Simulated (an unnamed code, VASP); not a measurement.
**C in VASP and in the unnamed code**

```
C
1.0
     2.51602    0.00000    0.00000
    -1.25801    2.12933    0.00000
     0.00000    0.00000    7.24581
C
4
Direct
  0.00000 0.00000 0.00250
  0.00000 0.00000 0.50250
  0.33333 0.66667 0.00250
  0.66667 0.33333 0.50250
```

Change from the starting cell: mode 4 frozen in at -0.000 Å, normal strain along x +0.0233.

Alike in both runs: task single point; functional PBEsol; k mesh 18 × 18 × 6; occupations gaussian, width 0.15 eV; no spin polarisation.

|  | VASP | unnamed code |
| --- | --- | --- |
| version | VASP 6.6.1 | unnamed code |
| potentials or method | VASP PAW PBE potentials, release 64 (C) | scalar-relativistic, plane waves, PAW |
| plane-wave cutoff (eV) | 520 | 520 |
| valence electrons in the cell | 16 | 16 |

```csv
,VASP,unnamed code,unnamed code less VASP
gap on the k mesh at the Fermi level (eV),0.07,0.07,0.000
least direct gap on the mesh (eV),0.07,0.07,0.000
pressure (GPa),-7.8,-8.4,-0.64
"traceless stress, the component that is largest in VASP (GPa)",-12.97,-13.29,-0.323
rms of the force components (eV/Å),0.130,0.127,-0.0037
```

VASP's potentials were made for PBE, not for PBEsol, and the unnamed code warns of the same on its side. Atom by atom the forces differ by 0.004 eV/Å (rms over components). The functional is the same, so the differences come from potentials, cutoffs and numerics.

Time and hardware:

- unnamed code: 13 s of wall time on 2 threads of an Arm Neoverse N1, started by `dft run input.yaml --threads 2 --pin off --max-ram 4096MiB --backend cpu --events-out ev --progress --plain --runs-dir out`.

Each run was timed once on a host shared with other jobs, which can slow it. A time includes anything else that the run computed. The unnamed code was a development build.
